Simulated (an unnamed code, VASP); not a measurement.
# GeTe4As2Au: VASP beside the unnamed code

Contents of INCAR:

```
SYSTEM = GeTe4As2Au
PREC     = Accurate       ! precision mode
ENCUT    = 520            ! plane-wave cutoff, eV
EDIFF    = 1E-6           ! SCF threshold, eV
ISMEAR   = -1             ! smearing method
SIGMA    = 0.1            ! smearing width, eV
LREAL    = .FALSE.        ! projectors in reciprocal space
LASPH    = .TRUE.         ! aspherical terms in the spheres
NELM     = 150            ! most SCF steps
ALGO     = Normal         ! electronic algorithm
ISIF     = 2              ! what is computed and relaxed
LWAVE    = .FALSE.        ! write WAVECAR
LCHARG   = .FALSE.        ! write CHGCAR
LMAXMIX  = 4              ! l up to which the mixer works
LDAU     = .TRUE.         ! DFT+U
LDAUTYPE = 2            
LDAUL    = -1 2 -1 -1     ! shell
LDAUU    = 0 1.37 0 0     ! U, eV
LDAUJ    = 0 0 0 0      
LDAUPRINT= 1            
GGA      = PE             ! functional
NBANDS   = 40             ! bands
```

KPOINTS

```
regular mesh
0
G
  7 7 7
  0 0 0
```

POSCAR

```
GeTe4As2Au
1.0
   -4.0119600000      4.0119600000      3.3932990000
    4.0119600000     -4.0119600000      3.3932990000
    4.0119600000      4.0119600000     -3.3932990000
As Au Ge Te
2 1 1 4
Direct
    0.5000000000      0.0000000000      0.5000000000
    0.0000000000      0.5000000000      0.5000000000
    0.5000000000      0.5000000000      0.0000000000
    0.0000000000      0.0000000000      0.0000000000
    0.4011300000      0.4011300000      0.3514800000
    0.5988700000      0.9503500000      0.0000000000
    0.0496500000      0.0496500000      0.6485200000
    0.9503500000      0.5988700000      0.0000000000
```

Input for the unnamed code:

```yaml
crystal:
  lattice:
    - [-4.01196, 4.01196, 3.393299]
    - [4.01196, -4.01196, 3.393299]
    - [4.01196, 4.01196, -3.393299]
  atoms:
    - { symbol: As, position: [0.5, 0.0, 0.5] }
    - { symbol: As, position: [0.0, 0.5, 0.5] }
    - { symbol: Au, position: [0.5, 0.5, 0.0] }
    - { symbol: Ge, position: [0.0, 0.0, 0.0] }
    - { symbol: Te, position: [0.40113, 0.40113, 0.35148] }
    - { symbol: Te, position: [0.59887, 0.95035, 0.0] }
    - { symbol: Te, position: [0.04965, 0.04965, 0.64852] }
    - { symbol: Te, position: [0.95035, 0.59887, 0.0] }
  symmetry: { tolerance: 0.0003 }
kpoints:
  mp_grid: { grid: [7, 7, 7], shift: [0, 0, 0] }
  band_path:
    path:
      - [0.0, 0.0, 0.0]
      - [0.0, 0.0, 0.5]
      - [-0.5, 0.5, 0.5]
      - [0.0, 0.0, 0.0]
      - [0.42884264, 0.42884264, -0.42884264]
      - [-0.42884264, 0.57115736, 0.42884264]
      - [-0.5, 0.5, 0.5]
      - [0.0, 0.0, 0.5]
      - [0.25, 0.25, 0.25]
      - [0.0, 0.5, 0.0]
      - [0.0, 0.0, 0.0]
    npoints: 6
magnetization:
  spin_polarized: false
scf:
  occupations: { method: fermi_dirac }
  lower_state_search: "off"
  max_iter: 200
hamiltonian:
  pseudopotentials: { kind: paw }
  xc: pbe
  hubbard:
    projectors: all-electron-ortho-atomic
    sites: [{ species: Au, l: d, u_eff: 1.37 }]
basis:
  ecutwfc: 420
  fft_grid_basis: typed
output:
  forces: true
  stress: true
  eigenvalues: true
  bader: true
  populations: true
  elf: true
  write_potential: true
  volumetric_format: npy
  dos:
    e_range: [-12, 8]
    de: 0.05
    projected: { site_lists: { As: [As], Au: [Au], Ge: [Ge], Te: [Te] } }
checkpoint:
  read: saved_state
```

Alike in both runs: task single point; functional PBE; k mesh 7 × 7 × 7; no spin polarisation; Hubbard terms Au d U = 1.37 eV.

```csv
,VASP,unnamed code
version,VASP 6.6.1,unnamed code
potentials or method,"VASP PAW PBE potentials, release 64 (As, Au, Ge_d, Te)",PAW plane waves
plane-wave cutoff (eV),520,420
occupations,"fermi-dirac, width 0.1 eV",fermi-dirac
valence electrons in the cell,59,127
```

|  | VASP | unnamed code | unnamed code less VASP |
| --- | --- | --- | --- |
| pressure (GPa) | 1.7 | 1.9 | +0.12 |
| traceless stress, the component that is largest in VASP (GPa) | 0.86 | 0.88 | +0.019 |
| rms of the force components (eV/Å) | 0.620 | 0.623 | +0.0027 |

The programs project onto different local orbitals, so the same U acts differently, and such runs can settle in different states. Atom by atom the forces differ by 0.018 eV/Å (rms over components). VASP's potentials hold 59 valence electrons a cell and the unnamed code's 127, so a difference there can come from the potentials and not from the codes. The unnamed code's warnings: filled band counts differ across k points.

Spin-orbit coupling is off throughout.
